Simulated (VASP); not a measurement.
# InAs: single point with HSE06

The system is InAs.

```
CELL_PARAMETERS angstrom
0.00000 2.84836 2.84836
2.84836 0.00000 2.84836
2.84836 2.84836 0.00000
ATOMIC_POSITIONS crystal
In 0.50000 0.50000 0.50000
As 0.00000 0.00000 0.00000
```

```
Program             : VASP 6.6.1
Task                : single point
Functional          : HSE06
Potentials or basis : VASP PAW PBE potentials, release 64 (In_d, As)
Cutoff              : 520 eV
k mesh              : 4 × 4 × 4
Occupations         : fermi-dirac, width 0.05 eV
Spin                : no spin polarisation
```

```
Pressure               : -0.2 GPa
Band gap on the k mesh : zero (bands 9 and 10 overlap by 2.81 eV)
```

Levels at points of the mesh, in eV from the Fermi level:
| k point | band 6 | band 7 | band 8 | band 9 | band 10 | band 11 | band 12 | band 13 |
| --- | --- | --- | --- | --- | --- | --- | --- | --- |
| (0.00, 0.00, 0.00) | -13.82 | -0.48 | -0.48 | -0.48 | -0.16 | 7.61 | 7.61 | 7.61 |
| (0.50, 0.00, 0.00) | -11.79 | -7.64 | 0.00 | 0.00 | 2.48 | 3.54 | 3.54 | 5.25 |
| (0.50, 0.50, 0.00) | -10.78 | -5.65 | -3.09 | -2.81 | -2.81 | 4.06 | 10.34 | 10.34 |

It took 4.4 min on 1 thread of Intel(R) Xeon(R) Platinum 8488C (Sapphire Rapids), with other jobs on the host, peak memory 0.27 GiB.

Caveat: the k points lie up to 0.48 Å⁻¹ apart, too coarse for converged energies and pressures of a metal; the PAW data sets were made with another functional, which shifts forces and pressure a little; spin-orbit coupling is left out, which moves the levels of the heavy elements.
